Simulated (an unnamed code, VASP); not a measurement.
# AlH2: VASP beside the unnamed code

```xyz
6
Lattice="2.8402 0.0000 0.0000 -1.4201 2.4596 0.0000 0.0000 0.0000 4.7544" Properties=species:S:1:pos:R:3 pbc="T T T"
Al    1.4201    0.8199    3.5658
Al    0.0000    1.6398    1.1886
H     0.0000    1.6398    2.9054
H     1.4201    0.8199    1.8489
H     1.4201    0.8199    0.5283
H     0.0000    1.6398    4.2261
```

Alike in both runs: task relaxation of cell and atoms; functional PBE; k mesh 6 × 6 × 4; occupations gaussian, width 0.1 eV; no spin polarisation.

|  | VASP | unnamed code |
| --- | --- | --- |
| version | VASP 6.6.1 | unnamed code |
| potentials or method | VASP PAW PBE potentials, release 64 (Al, H), cutoff 600 eV | scalar-relativistic, plane waves, PAW |
| valence electrons in the cell | 10 | 10 |

The unnamed code gave:

| Property | Result |
| --- | --- |
| gap on the k mesh at the Fermi level, each at its own relaxed structure (eV) | none |
| relaxed volume (Å³/atom) | 9.41 |
| relaxed cell length with the largest relative difference (Å) | 8.757 |

Q: Estimate VASP's values.

A: gap on the k mesh at the Fermi level, each at its own relaxed structure (eV): none; relaxed volume (Å³/atom): 8.49; relaxed cell length with the largest relative difference (Å): 7.897.

A gap of «none» marks a metal or a gap that the smearing closes. One of these differences is far larger than is usual between the two programs; its cause wasn't traced.

The k mesh is coarse, so the values compare programs but aren't converged. Noted on VASP's run: the volume moved by over 15 %.

Time and hardware:

- unnamed code: 18 s of wall time on 2 threads of an Intel Xeon Platinum 8375C (Ice Lake), started by `dft run input.yaml --threads 2 --pin off --max-ram 5120MiB --backend cpu --events-out ev --progress --plain --runs-dir out`.

Each time is that of a single run on a host shared with other jobs, which can slow it. The unnamed code's time covers its whole relaxation, of 28 steps. The unnamed code was a development build.
